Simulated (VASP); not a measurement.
# La4YO (P-6m2) in VASP: single point with PBE

Aim: the single point of La4YO with PBE.

Program: VASP 6.6.1. These are calculated values, not measurements. Logs are shortened: lines on timing, memory, paths and dates and some standing lists are left out, and cuts for length are marked.

**1. The cell of the first run**

It takes space group P-6m2 (No. 187, hexagonal). Conventional cell: a = 6.076 Å, b = 6.076 Å, c = 6.309 Å, α = 90.00°, β = 90.00°, γ = 120.00°. La (site symmetry mm2) has 6 La at 3.03 to 3.61 Å and 2 O at 3.04 Å and 2 Y at 3.61 Å within 4.0 Å. Within 4.8 Å of La (site symmetry -6m2) lie 3 Y at 3.51 Å and 6 La at 3.61 Å and 6 O at 4.72 Å. Y (site symmetry -6m2) has 9 La at 3.51 to 3.61 Å and 6 O at 4.72 Å within 4.8 Å. Within 4.0 Å of O (site symmetry -6m2) lie 6 La at 3.04 Å.

The cell was generated, and may not be a known phase.

**2. Single point, PBE**

INCAR

```
SYSTEM = La4YO
ALGO     = Normal         ! electronic algorithm
EDIFF    = 1E-6           ! SCF threshold, eV
ENCUT    = 600            ! plane-wave cutoff, eV
GGA      = PE             ! functional
GGA_COMPAT= .FALSE.      
ISIF     = 2              ! what is computed and relaxed
ISMEAR   = 0              ! smearing method
LASPH    = .TRUE.         ! aspherical terms in the spheres
LCHARG   = .FALSE.        ! write CHGCAR
LMAXMIX  = 6              ! l up to which the mixer works
LREAL    = .FALSE.        ! projectors in reciprocal space
LWAVE    = .FALSE.        ! write WAVECAR
NBANDS   = 40             ! bands
NELM     = 200            ! most SCF steps
PREC     = Accurate       ! precision mode
SIGMA    = 0.2            ! smearing width, eV
```

KPOINTS

```
k-points
0
G
  3 3 3
  0 0 0
```

POSCAR

```
La4YO
1.0
    6.0761582222     -0.0000000029      0.0000000000
   -3.0380791086      5.2621073793      0.0000000000
    0.0000000000      0.0000000000      6.3089204741
La Y O
4 1 1
Direct
    0.5003339277      0.4996660723      0.0000000000
    0.5003339277      0.0006678555      0.0000000000
    0.9993321445      0.4996660723      0.0000000000
    0.3333333333      0.6666666667      0.5000000000
    0.6666666667      0.3333333333      0.5000000000
    0.0000000000      0.0000000000      0.0000000000
```

Potentials or basis: VASP PAW PBE potentials, release 64 (La, Y_sv, O).

Run with:

```
$ cat potpaw_PBE.64/La/POTCAR potpaw_PBE.64/Y_sv/POTCAR potpaw_PBE.64/O/POTCAR > POTCAR
$ mpirun -np 1 vasp_std > vasp.out
```

OUTCAR:

```text
SYSTEM = La4YO
   EDIFF = 1E-6
   ENCUT = 600
   GGA = PE
   ISIF = 2
   ISMEAR = 0
   LASPH = .TRUE.
   LREAL = .FALSE.
   NELM = 200
   PREC = Accurate

 ion  position               nearest neighbor table
   1  0.500  0.500  0.000-   3 3.03   2 3.03   3 3.04   2 3.04   5 3.61   5 3.61   4 3.61   4 3.61

   2  0.500  0.001  0.000-   3 3.03   1 3.03   3 3.04   1 3.04   5 3.61   5 3.61   4 3.61   4 3.61

   3  0.999  0.500  0.000-   1 3.03   2 3.03   1 3.04   2 3.04   5 3.61   5 3.61   4 3.61   4 3.61

   4  0.333  0.667  0.500-   5 3.51   5 3.51   5 3.51   3 3.61   3 3.61   1 3.61   1 3.61   2 3.61
                             2 3.61
   5  0.667  0.333  0.500-   4 3.51   4 3.51   4 3.51   3 3.61   3 3.61   2 3.61   2 3.61   1 3.61
                             1 3.61
   6  0.000  0.000  0.000-

  LATTYP: Found a hexagonal cell.
 ALAT       =     6.0761582222
 C/A-ratio  =     1.0383074705

  Lattice vectors:

 A1 = (   6.0761582222,  -0.0000000029,   0.0000000000)
 A2 = (  -3.0380791086,   5.2621073793,   0.0000000000)
 A3 = (   0.0000000000,   0.0000000000,   6.3089204741)

Analysis of symmetry for initial positions (statically):
=====================================================================
 Subroutine PRICEL returns:
 Original cell was already a primitive cell.

 Routine SETGRP: Setting up the symmetry group for a
 hexagonal supercell.

 Subroutine GETGRP returns: Found 12 space group operations
 (whereof 12 operations were pure point group operations)
 out of a pool of 24 trial point group operations.

The static configuration has the point symmetry D_3h.

Analysis of symmetry for dynamics (positions and initial velocities):
=====================================================================
 Subroutine PRICEL returns:
 Original cell was already a primitive cell.

 Routine SETGRP: Setting up the symmetry group for a
 hexagonal supercell.

 Subroutine GETGRP returns: Found 12 space group operations
 (whereof 12 operations were pure point group operations)
 out of a pool of 24 trial point group operations.

The dynamic configuration has the point symmetry D_3h.

 Subroutine INISYM returns: Found 12 space group operations
 (whereof 12 operations are pure point group operations),
 and found     1 'primitive' translations
[... 82 lines left out ...]
   ENCUT  =  600.0 eV  44.10 Ry    6.64 a.u.  12.14 12.14 12.60*2*pi/ulx,y,z
   NELM   =    200;   NELMIN=  2; NELMDL= -5     # of ELM steps
   EDIFF  = 0.1E-05   stopping-criterion for ELM
   LREAL  =      F    real-space projection
   EDIFFG = 0.1E-04   stopping-criterion for IOM
   NSW    =      0    number of steps for IOM
   IBRION =     -1    ionic relax: 0-MD 1-quasi-New 2-CG
   NFREE  =      0    steps in history (QN), initial steepest desc. (CG)
   ISIF   =      2    stress and relaxation
   ISYM   =      2    0-nonsym 1-usesym 2-fastsym
   POTIM  = 0.5000    time-step for ionic-motion
   TEBEG  =    0.0;   TEEND  =   0.0 temperature during run
   PSTRESS=    0.0 pullay stress
   NELECT =      61.0000    total number of electrons
   NUPDOWN=      -1.0000    fix difference up-down
   EMIN   =  10.00;   EMAX   =-10.00  energy-range for DOS
   EFERMI =   0.00;   METHOD = LEGACY
   ISMEAR =     0;   SIGMA  =   0.20  broadening in eV -4-tet -1-fermi 0-gaus
   EFERMI_NEDOS =   21; number of points for ismear=-14 and -15
   IALGO  =     38    algorithm
   IMIX   =      4    mixing-type and parameters
     AMIX     =   0.40;   BMIX     =  1.00
     AMIX_MAG =   1.60;   BMIX_MAG =  1.00
  volume/ion in A,a.u.               =      33.62       226.88
  Fermi-wavevector in a.u.,A,eV,Ry     =   1.098846  2.076518 16.428525  1.207463
  Thomas-Fermi vector in A             =   2.235230
   LORBIT       =      0    0 simple, 1 ext, 2 COOP (PROOUT), +10 PAW based schemes
   GGA     = PE    functional components
   LHFCALC =     F    Hartree Fock is set to
   AEXX    =    0.0000 exact exchange contribution
   IVDW    =     0    specifies the selected vdW correction
   LEPSILON=     F    determine dielectric tensor
   LRPA    =     F    only Hartree local field effects (RPA)
 non-spin polarized calculation
 Gauss-broadening in eV      SIGMA  =   0.20
  energy-cutoff  :      600.00
  volume of cell :      201.72
 maximum number of plane-waves:      6757
 NGX is ok and might be reduce to    50

 number of electron      60.9999996 magnetization

 Free energy of the ion-electron system (eV)
  ---------------------------------------------------
  ext. energy  EPLUGINS =         0.00000000
  ---------------------------------------------------
  free energy    TOTEN  =       -29.01647184 eV

  energy without entropy =      -28.74191575  energy(sigma->0) =      -28.87919380

 E-fermi :   5.9275     XC(G=0):  -9.0414

 val. band max:        5.9023317440   @ k =   0.3333   0.0000   0.0000
 cond. band min:       5.9350379748   @ k =   0.3333   0.0000   0.3333
 fundamental gap:      0.0327062309
 Fermi energy:         5.9274822132

 k-point     1 :       0.0000    0.0000    0.0000
  band No.  band energies     occupation
      1     -37.0264      2.00000
      2     -27.2418      2.00000
      3     -26.8379      2.00000
      4     -26.3810      2.00000
      5     -26.3810      2.00000
      6     -17.0837      2.00000
[... 247 lines left out ...]
     39       7.2870      0.00000
     40       7.5924      0.00000

------------------------ aborting loop because EDIFF is reached ----------------------------------------

  FORCE on cell =-STRESS in cart. coord.  units (eV):
  Direction    XX          YY          ZZ          XY          YZ          ZX
  --------------------------------------------------------------------------------------
  -------------------------------------------------------------------------------------
  Total        0.0444642      0.0444642      0.5470287     -0.0000000      0.0000000      0.0000000
  in kB        0.3531647      0.3531647      4.3448710     -0.0000000      0.0000000      0.0000000
  external PRESSURE =       1.6837335 kB  Pullay stress =       0.0000000 kB

 VOLUME and BASIS-vectors are now :
 -----------------------------------------------------------------------------
  energy-cutoff  :      600.00
  volume of cell :      201.72
      direct lattice vectors                 reciprocal lattice vectors
     6.076158222 -0.000000003  0.000000000     0.164577676  0.095018966  0.000000000
    -3.038079109  5.262107379  0.000000000     0.000000000  0.190037931  0.000000000
     0.000000000  0.000000000  6.308920474     0.000000000  0.000000000  0.158505723

 POSITION                                       TOTAL-FORCE (eV/Angst)
 -----------------------------------------------------------------------------------
      1.52208      2.62930      0.00000        -0.015185      0.008767      0.000000
      3.03808      0.00351      0.00000        -0.000000     -0.017534     -0.000000
      4.55408      2.62930      0.00000         0.015185      0.008767      0.000000
      0.00000      3.50807      3.15446         0.000000      0.000000      0.000000
      3.03808      1.75404      3.15446         0.000000      0.000000      0.000000
      0.00000      0.00000      0.00000         0.000000      0.000000      0.000000
 -----------------------------------------------------------------------------------
    total drift:                                0.000001     -0.000001     -0.000000

  FREE ENERGIE OF THE ION-ELECTRON SYSTEM (eV)
  ---------------------------------------------------
  free  energy   TOTEN  =       -29.0164718440 eV

  energy  without entropy=      -28.7419157468  energy(sigma->0) =      -28.87919380
```

stdout:

```text
POSCAR found type information on POSCAR LaY O
 POSCAR found :  3 types and       6 ions
 scaLAPACK will be used
 LDA part: xc-table for (Slater+PW92), standard interpolation
 POSCAR, INCAR and KPOINTS ok, starting setup
 FFT: planning ... GRIDC
 FFT: planning ... GRID_SOFT
 FFT: planning ... GRID
 WAVECAR not read
 entering main loop
```

Wall time 2.4 min (1 thread of Intel Xeon (Emerald Rapids), shared host); peak memory 0.4 GiB.

What came out:

- Free energy: -29.0165 eV
- Pressure: 0.2 GPa
- Largest force: 0.018 eV/Å
- Band gap on the k mesh: zero (an odd number of electrons rules out a gap without spin polarisation)

Forces in eV/Å, atoms in the order of the input:
```
La  -0.015  0.009  0.000
La   0.000 -0.018  0.000
La   0.015  0.009  0.000
La   0.000  0.000  0.000
Y    0.000  0.000  0.000
O    0.000  0.000  0.000
```

Caveat: the k points lie up to 0.40 Å⁻¹ apart, too coarse for converged energies and pressures of a metal; spin-orbit coupling is left out, which moves the levels of the heavy elements.

The gap in the log of VASP goes by the Fermi energy; the results here count the filled bands.